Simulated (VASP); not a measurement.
# TiO2 (I4_1/amd) in VASP: notebook

The runs below take TiO2 through single point, with PBEsol.

Program: VASP 6.6.1. These are calculated values, not measurements. Logs are shortened: lines on timing, memory, paths and dates and some standing lists are left out, and cuts for length are marked.

### Step 1. The cell of the first run

Symmetry: I4_1/amd, No. 141, tetragonal system. The conventional cell has a = 3.770 Å, b = 3.770 Å, c = 9.556 Å, α = 90.00°, β = 90.00°, γ = 90.00°. Ti (site symmetry -4m2) has 6 O at 1.93 to 1.98 Å within 2.6 Å. O (site symmetry 2mm) has 3 Ti at 1.93 to 1.98 Å and 2 O at 2.46 Å within 2.6 Å.

### Step 2. Single point, PBEsol

INCAR reads:

```
SYSTEM = TiO2
ALGO = Normal
EDIFF = 1E-6
ENCUT = 600
GGA = PS
GGA_COMPAT = .False.
ISIF = 2
ISMEAR = 0
LASPH = .True.
LCHARG = .True.
LELF = .True.
LREAL = .False.
LVHAR = .True.
LWAVE = .False.
NBANDS = 33
NELM = 120
PREC = Accurate
SIGMA = 0.02
```

KPOINTS reads:

```
k-points
0
Gamma
  10 10 10
  0 0 0
```

POSCAR reads:

```
TiO2
1.0
   -1.8848521714      1.8848521714      4.7779036225
    1.8848521714     -1.8848521714      4.7779036225
    1.8848521714      1.8848521714     -4.7779036225
Ti O
2 4
Direct
    0.0000000000      0.0000000000      0.0000000000
    0.7500000000      0.2500000000      0.5000000000
    0.2074651565      0.2074651565      0.0000000000
    0.9574651565      0.4574651565      0.5000000000
    0.5425348435      0.0425348435      0.5000000000
    0.7925348435      0.7925348435      0.0000000000
```

Potentials or basis: VASP PAW PBE potentials, release 64 (Ti_sv, O).

Launch:

```sh
$ cat potpaw_PBE.64/Ti_sv/POTCAR potpaw_PBE.64/O/POTCAR > POTCAR
$ mpirun -np 1 vasp_std > vasp.out
```

OUTCAR:

```text
SYSTEM = TiO2
   EDIFF = 1E-6
   ENCUT = 600
   GGA = PS
   ISIF = 2
   ISMEAR = 0
   LASPH = .True.
   LREAL = .False.
   NELM = 120
   PREC = Accurate

 ion  position               nearest neighbor table
   1  0.000  0.000  0.000-   5 1.93   4 1.93   5 1.93   4 1.93   3 1.98   6 1.98
   2  0.750  0.250  0.500-   6 1.93   3 1.93   6 1.93   3 1.93   4 1.98   5 1.98
   3  0.207  0.207  0.000-   2 1.93   2 1.93   1 1.98
   4  0.957  0.457  0.500-   1 1.93   1 1.93   2 1.98
   5  0.543  0.043  0.500-   1 1.93   1 1.93   2 1.98
   6  0.793  0.793  0.000-   2 1.93   2 1.93   1 1.98

  LATTYP: Found a body centered tetragonal cell.
 ALAT       =     3.7697043428
 C/A-ratio  =     2.5348956778

  Lattice vectors:

 A1 = (  -1.8848521714,   1.8848521714,   4.7779036225)
 A2 = (   1.8848521714,  -1.8848521714,   4.7779036225)
 A3 = (   1.8848521714,   1.8848521714,  -4.7779036225)

Analysis of symmetry for initial positions (statically):
=====================================================================
 Subroutine PRICEL returns:
 Original cell was already a primitive cell.

 Routine SETGRP: Setting up the symmetry group for a
 body centered tetragonal supercell.

 Subroutine GETGRP returns: Found 16 space group operations
 (whereof  8 operations were pure point group operations)
 out of a pool of 16 trial point group operations.

The static configuration has the point symmetry D_2d.
 The point group associated with its full space group is D_4h.

Analysis of symmetry for dynamics (positions and initial velocities):
=====================================================================
 Subroutine PRICEL returns:
 Original cell was already a primitive cell.

 Routine SETGRP: Setting up the symmetry group for a
 body centered tetragonal supercell.

 Subroutine GETGRP returns: Found 16 space group operations
 (whereof  8 operations were pure point group operations)
 out of a pool of 16 trial point group operations.

The dynamic configuration has the point symmetry D_2d.
 The point group associated with its full space group is D_4h.

 Subroutine INISYM returns: Found 16 space group operations
 (whereof  8 operations are pure point group operations),
 and found     1 'primitive' translations

----------------------------------------------------------------------------------------

                                     Primitive cell

  volume of cell :      67.8972

  direct lattice vectors                    reciprocal lattice vectors
    -1.884852171  1.884852171  4.777903623     0.000000000  0.265272793  0.104648406
     1.884852171 -1.884852171  4.777903623     0.265272793  0.000000000  0.104648406
     1.884852171  1.884852171 -4.777903623     0.265272793  0.265272793  0.000000000

  length of vectors
     5.471169751  5.471169751  5.471169751     0.285168273  0.285168273  0.375152382

  position of ions in fractional coordinates (direct lattice)
     0.000000000  0.000000000  0.000000000
     0.750000000  0.250000000  0.500000000
     0.207465156  0.207465156  0.000000000
     0.957465156  0.457465156  0.500000000
     0.542534844  0.042534844  0.500000000
     0.792534844  0.792534844  0.000000000

  ion indices of the primitive-cell ions
   primitive index   ion index
                 1           1
                 2           2
                 3           3
                 4           4
                 5           5
                 6           6

----------------------------------------------------------------------------------------

 KPOINTS: k-points

Automatic generation of k-mesh.
 Grid dimensions read from file:
 generate k-points for:   10   10   10

 Generating k-lattice:

  Cartesian coordinates                     Fractional coordinates (reciprocal lattice)
     0.000000000  0.026527279  0.010464841     0.100000000  0.000000000  0.000000000
     0.026527279  0.000000000  0.010464841     0.000000000  0.100000000  0.000000000
     0.026527279  0.026527279  0.000000000     0.000000000  0.000000000  0.100000000

  Length of vectors
     0.028516827  0.028516827  0.037515238

  Shift w.r.t. Gamma in fractional coordinates (k-lattice)
     0.000000000  0.000000000  0.000000000

 Subroutine IBZKPT returns following result:
 ===========================================

 Found    102 irreducible k-points:

 Following reciprocal coordinates:
            Coordinates               Weight
  0.000000  0.000000  0.000000      1.000000
  0.100000 -0.000000  0.000000      8.000000
  0.200000 -0.000000  0.000000      8.000000
  0.300000 -0.000000  0.000000      8.000000
  0.400000  0.000000 -0.000000      8.000000
  0.500000  0.000000 -0.000000      4.000000
[... 16 lines left out ...]
  0.300000  0.300000  0.000000      8.000000
  0.400000  0.300000 -0.000000     16.000000
 [... further k-points ...]
   k-points           NKPTS =    102   k-points in BZ     NKDIM =    102   number of bands    NBANDS=     33
   number of dos      NEDOS =    301   number of ions     NIONS =      6
   total plane-waves  NPLWV = 110592
   dimension x,y,z NGX =    48 NGY =   48 NGZ =   48
   dimension x,y,z NGXF=    96 NGYF=   96 NGZF=   96
   ions per type =               2   4
   NGX,Y,Z   is equivalent  to a cutoff of  14.59, 14.59, 14.59 a.u.
   NGXF,Y,Z  is equivalent  to a cutoff of  29.17, 29.17, 29.17 a.u.
 SYSTEM =  TiO2
   PREC   = accura    normal or accurate (medium, high low for compatibility)
   ISTART =      0    job   : 0-new  1-cont  2-samecut
   ICHARG =      2    charge: 1-file 2-atom 10-const
   ISPIN  =      1    spin polarized calculation?
   LNONCOLLINEAR =      F non collinear calculations
   LSORBIT =      F    spin-orbit coupling
   LASPH  =      T    aspherical Exc in radial PAW
   ENCUT  =  600.0 eV  44.10 Ry    6.64 a.u.  10.93 10.93 10.93*2*pi/ulx,y,z
   NELM   =    120;   NELMIN=  2; NELMDL= -5     # of ELM steps
   EDIFF  = 0.1E-05   stopping-criterion for ELM
   LREAL  =      F    real-space projection
   EDIFFG = 0.1E-04   stopping-criterion for IOM
   NSW    =      0    number of steps for IOM
   IBRION =     -1    ionic relax: 0-MD 1-quasi-New 2-CG
   NFREE  =      0    steps in history (QN), initial steepest desc. (CG)
   ISIF   =      2    stress and relaxation
   ISYM   =      2    0-nonsym 1-usesym 2-fastsym
   POTIM  = 0.5000    time-step for ionic-motion
   TEBEG  =    0.0;   TEEND  =   0.0 temperature during run
   PSTRESS=    0.0 pullay stress
   NELECT =      48.0000    total number of electrons
   NUPDOWN=      -1.0000    fix difference up-down
   EMIN   =  10.00;   EMAX   =-10.00  energy-range for DOS
   EFERMI =   0.00;   METHOD = LEGACY
   ISMEAR =     0;   SIGMA  =   0.02  broadening in eV -4-tet -1-fermi 0-gaus
   EFERMI_NEDOS =   21; number of points for ismear=-14 and -15
   IALGO  =     38    algorithm
   IMIX   =      4    mixing-type and parameters
     AMIX     =   0.40;   BMIX     =  1.00
     AMIX_MAG =   1.60;   BMIX_MAG =  1.00
  volume/ion in A,a.u.               =      11.32        76.37
  Fermi-wavevector in a.u.,A,eV,Ry     =   1.458382  2.755942 28.937927  2.126878
  Thomas-Fermi vector in A             =   2.575073
   LORBIT       =      0    0 simple, 1 ext, 2 COOP (PROOUT), +10 PAW based schemes
   GGA     = PS    functional components
   LHFCALC =     F    Hartree Fock is set to
   AEXX    =    0.0000 exact exchange contribution
   IVDW    =     0    specifies the selected vdW correction
   LEPSILON=     F    determine dielectric tensor
   LRPA    =     F    only Hartree local field effects (RPA)
 non-spin polarized calculation
 Gauss-broadening in eV      SIGMA  =   0.02
  energy-cutoff  :      600.00
  volume of cell :       67.90
 maximum number of plane-waves:      2292
 NGX is ok and might be reduce to    48
   NGX = 21   NGY = 21   NGZ = 21

 number of electron      47.9999997 magnetization

 Free energy of the ion-electron system (eV)
  ---------------------------------------------------
  ext. energy  EPLUGINS =         0.00000000
  ---------------------------------------------------
  free energy    TOTEN  =       -56.22586708 eV

  energy without entropy =      -56.22586708  energy(sigma->0) =      -56.22586708

 E-fermi :   3.3825     XC(G=0): -11.0332

 val. band max:        3.3001912065   @ k =  -0.4000   0.4000   0.0000
 cond. band min:       5.3996209012   @ k =   0.0000   0.0000   0.0000
 fundamental gap:      2.0994296947
 Fermi energy:         3.3825278524

 k-point     1 :       0.0000    0.0000    0.0000
  band No.  band energies     occupation
      1     -52.7960      2.00000
      2     -52.7337      2.00000
      3     -29.3882      2.00000
      4     -29.1396      2.00000
      5     -29.1396      2.00000
      6     -29.0667      2.00000
[... 25 lines left out ...]
     32       8.6698      0.00000
     33       8.7364      0.00000

 k-point     2 :       0.1000   -0.0000    0.0000
  band No.  band energies     occupation
      1     -52.7946      2.00000
      2     -52.7346      2.00000
      3     -29.3852      2.00000
      4     -29.1532      2.00000
      5     -29.1406      2.00000
      6     -29.0723      2.00000
[... 25 lines left out ...]
     32       8.7702      0.00000
     33       9.0235      0.00000

 k-point     3 :       0.2000   -0.0000    0.0000
  band No.  band energies     occupation
      1     -52.7908      2.00000
      2     -52.7372      2.00000
      3     -29.3777      2.00000
      4     -29.1874      2.00000
      5     -29.1429      2.00000
      6     -29.0858      2.00000
[... 25 lines left out ...]
     32       9.1181      0.00000
     33       9.4566      0.00000

 k-point     4 :       0.3000   -0.0000    0.0000
  band No.  band energies     occupation
      1     -52.7854      2.00000
      2     -52.7410      2.00000
      3     -29.3687      2.00000
      4     -29.2286      2.00000
      5     -29.1455      2.00000
      6     -29.0986      2.00000
[... 673 lines left out ...]
     32       9.8553      0.00000
     33      10.1026      0.00000

 k-point    23 :       0.3000    0.3000    0.0000
  band No.  band energies     occupation
      1     -52.7724      2.00000
      2     -52.7509      2.00000
      3     -29.3410      2.00000
      4     -29.2818      2.00000
      5     -29.1877      2.00000
      6     -29.1396      2.00000
[... 25 lines left out ...]
     32       9.8663      0.00000
     33      10.6909      0.00000

 k-point    24 :       0.4000    0.3000   -0.0000
  band No.  band energies     occupation
      1     -52.7684      2.00000
      2     -52.7536      2.00000
      3     -29.3443      2.00000
      4     -29.3041      2.00000
      5     -29.1898      2.00000
      6     -29.1565      2.00000
[... 25 lines left out ...]
     32       9.8720      0.00000
     33      10.7684      0.00000

 [... further k-points ...]

------------------------ aborting loop because EDIFF is reached ----------------------------------------

  FORCE on cell =-STRESS in cart. coord.  units (eV):
  Direction    XX          YY          ZZ          XY          YZ          ZX
  --------------------------------------------------------------------------------------
  -------------------------------------------------------------------------------------
  Total        0.1838775      0.1838775      0.2216418      0.0000000      0.0000000      0.0000000
  in kB        4.3389752      4.3389752      5.2301034      0.0000000      0.0000000      0.0000000
  external PRESSURE =       4.6360179 kB  Pullay stress =       0.0000000 kB

 VOLUME and BASIS-vectors are now :
 -----------------------------------------------------------------------------
  energy-cutoff  :      600.00
  volume of cell :       67.90
      direct lattice vectors                 reciprocal lattice vectors
    -1.884852171  1.884852171  4.777903623     0.000000000  0.265272793  0.104648406
     1.884852171 -1.884852171  4.777903623     0.265272793  0.000000000  0.104648406
     1.884852171  1.884852171 -4.777903623     0.265272793  0.265272793  0.000000000

 POSITION                                       TOTAL-FORCE (eV/Angst)
 -----------------------------------------------------------------------------------
      0.00000      0.00000      0.00000         0.000000      0.000000      0.000000
      0.00000      1.88485      2.38895         0.000000      0.000000      0.000000
      0.00000      0.00000      1.98250         0.000000     -0.000000      0.019969
      0.00000      1.88485      4.37145        -0.000000      0.000000      0.019969
     -0.00000      1.88485      0.40645        -0.000000      0.000000     -0.019969
      0.00000      0.00000      7.57331         0.000000     -0.000000     -0.019969
 -----------------------------------------------------------------------------------
    total drift:                               -0.000000      0.000000     -0.000000

  FREE ENERGIE OF THE ION-ELECTRON SYSTEM (eV)
  ---------------------------------------------------
  free  energy   TOTEN  =       -56.2258670772 eV

  energy  without entropy=      -56.2258670772  energy(sigma->0) =      -56.22586708
```

It took 16 min on 1 thread of Oxide Virtual Turin-like, shared host; peak memory 0.43 GiB.

Results:

```
Free energy            : -56.2259 eV
Pressure               : 0.5 GPa
Largest force          : 0.020 eV/Å
Band gap on the k mesh : 2.10 eV (least direct gap 2.42 eV)
```

Forces on the atoms (eV/Å):
```
Ti   0.000  0.000  0.000
Ti   0.000  0.000  0.000
O    0.000  0.000  0.020
O    0.000  0.000  0.020
O    0.000  0.000 -0.020
O    0.000  0.000 -0.020
```

Stress tensor (GPa, compression positive):
```
0.43 0.00 0.00
0.00 0.43 0.00
0.00 0.00 0.52
```

Levels at points of the mesh, in eV from the valence-band top:
```csv
k point,band 21,band 22,band 23,band 24,band 25,band 26,band 27,band 28
"(0.00, 0.00, 0.00)",-0.77,-0.77,-0.46,-0.46,2.10,2.85,4.05,4.05
"(0.50, 0.00, 0.00)",-1.98,-0.96,-0.83,-0.64,3.26,3.58,3.59,3.67
"(0.50, 0.50, 0.00)",-2.08,-2.08,-0.04,-0.04,3.34,3.34,3.84,3.84
"(0.50, 0.50, 0.50)",-1.26,-1.26,-0.10,-0.10,2.46,2.46,3.81,3.81
```

Caveat: the PAW data sets were made with another functional, which shifts forces and pressure a little.

### Step 3. Single point, PBEsol

INCAR reads:

```
  ALGO = Normal
  EDIFF = 1E-6
  ENCUT = 600
  GGA = PS
  GGA_COMPAT = F
  ISIF = 2
  ISMEAR = 0
  LASPH = T
  LCHARG = F
  LREAL = F
  LWAVE = F
  NBANDS = 33
  NELM = 120
  PREC = Accurate
  SIGMA = 0.02
```

KPOINTS reads:

```
k-points
0
Gamma
  10 10 10
```

POSCAR is that of step 2.

Potentials or basis: VASP PAW PBE potentials, release 64 (Ti_sv, O).

Launch:

```sh
$ cat potpaw_PBE.64/Ti_sv/POTCAR potpaw_PBE.64/O/POTCAR > POTCAR
$ mpirun -np 1 vasp_std > vasp.out
```

It took 15 min on 1 thread of Oxide Virtual Turin-like, shared host; peak memory 0.43 GiB.

The run converged. Its results:

```
Free energy            : -56.2259 eV
Pressure               : 0.5 GPa
Largest force          : 0.020 eV/Å
Band gap on the k mesh : 2.10 eV (least direct gap 2.42 eV)
```

Forces on the atoms (eV/Å):
```
Ti   0.000  0.000  0.000
Ti   0.000  0.000  0.000
O    0.000  0.000  0.020
O    0.000  0.000  0.020
O    0.000  0.000 -0.020
O    0.000  0.000 -0.020
```

Stress tensor (GPa, compression positive):
```
0.43 0.00 0.00
0.00 0.43 0.00
0.00 0.00 0.52
```

Levels at points of the mesh, in eV from the valence-band top:
```tsv
k point	band 20	band 21	band 22	band 23	band 24	band 25	band 26	band 27	band 28	band 29
(0.00, 0.00, 0.00)	-0.78	-0.77	-0.77	-0.46	-0.46	2.10	2.85	4.05	4.05	4.07
(0.50, 0.00, 0.00)	-1.99	-1.98	-0.96	-0.83	-0.64	3.26	3.58	3.59	3.67	4.34
(0.50, 0.50, 0.00)	-2.67	-2.08	-2.08	-0.04	-0.04	3.34	3.34	3.84	3.84	4.96
(0.50, 0.50, 0.50)	-1.36	-1.26	-1.26	-0.10	-0.10	2.46	2.46	3.81	3.81	4.33
```

Caveat: the PAW data sets were made with another functional, which shifts forces and pressure a little. A k mesh can miss the band edges.
